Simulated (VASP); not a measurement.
Be3H:

```
Be H
1.0
     4.45805    0.00000    0.00000
    -2.22903    3.86079    0.00000
     0.00000    0.00000    4.09501
Be H
6 2
Direct
  0.03530 0.25000 0.15831
  0.75000 0.78530 0.15831
  0.21470 0.96470 0.15831
  0.78530 0.03530 0.84169
  0.25000 0.21470 0.84169
  0.96470 0.75000 0.84169
  0.33333 0.66667 0.04759
  0.66667 0.33333 0.95241
```

The cell was generated, and may not be a known phase.

* Program: VASP 6.6.1
* Task: relaxation of cell and atoms
* Functional: PBE
* Potentials or basis: VASP PAW PBE potentials, release 64 (Be, H_h)
* Cutoff: 1230 eV
* k mesh: 6 × 6 × 4
* Occupations: gaussian, width 0.1 eV
* Spin: no spin polarisation

At the start: pressure 34.6 GPa; volume 8.81 Å³/atom.

Problem. How do energy, volume and symmetry change on relaxing?

Solution. Over 24 steps the energy falls by 1191.0 meV/atom and the volume is 7.58 Å³/atom (-14.0 %); space group P-3 (No. 147, to 0.1 Å) before and after.

The path:
```
step  energy change (eV)  largest force (eV/Å)  pressure (GPa)  volume (Å³)
   1              0.0000                8.8857           34.62        70.48
   2             -6.0561                0.5294          -20.00        91.73
   3             -6.6848                0.8357          -12.84        83.19
   4             -7.5789                0.9793          -10.49        74.86
   5             -8.6639                1.3573            5.36        58.11
   6             -9.1849                0.8307            8.50        55.09
   7             -9.2389                0.6390           11.12        53.81
   8             -9.4616                0.2566            3.26        57.00
   9             -9.4803                0.1893            0.43        58.44
  10             -9.4804                0.1778            0.60        58.34
  11             -9.4903                0.1198            0.00        58.66
  12             -9.4964                0.1075           -0.99        59.21
  13             -9.5039                0.0860           -0.53        58.96
  14             -9.5085                0.0645            0.24        58.56
  15             -9.5115                0.0463            0.14        58.64
  16             -9.5130                0.0566            0.00        58.75
  17             -9.5146                0.0503            0.08        58.81
  18             -9.5147                0.0490            0.10        58.82
  19             -9.5165                0.0414            0.16        58.93
  20             -9.5210                0.0430            0.34        59.26
  21             -9.5243                0.0821            0.69        59.90
  22             -9.5245                0.0611            0.59        59.69
  23             -9.5266                0.0431            0.20        60.06
  24             -9.5279                0.0382           -0.37        60.64
```

Final structure:
```
Be H
1.0
     4.42610    0.00000    0.00000
    -2.21305    3.83311    0.00000
     0.00000    0.00000    3.57411
Be H
6 2
Direct
  0.08064 0.33571 0.26139
  0.66429 0.74493 0.26139
  0.25507 0.91936 0.26139
  0.74493 0.08064 0.73861
  0.33571 0.25507 0.73861
  0.91936 0.66429 0.73861
  0.33333 0.66667 0.04840
  0.66667 0.33333 0.95160
```

Caveat: the k points lie up to 0.44 Å⁻¹ apart in the final cell, too coarse for converged energies and pressures of a metal.

The PBE cell relaxation behind this (8 atoms in its input) took 34 min of wall time on one MPI rank of Intel Xeon Platinum 8259CL (Skylake/Cascade Lake). The command was `mpirun -np 1 vasp_std > vasp.out`. The host was shared, so the time is rough.
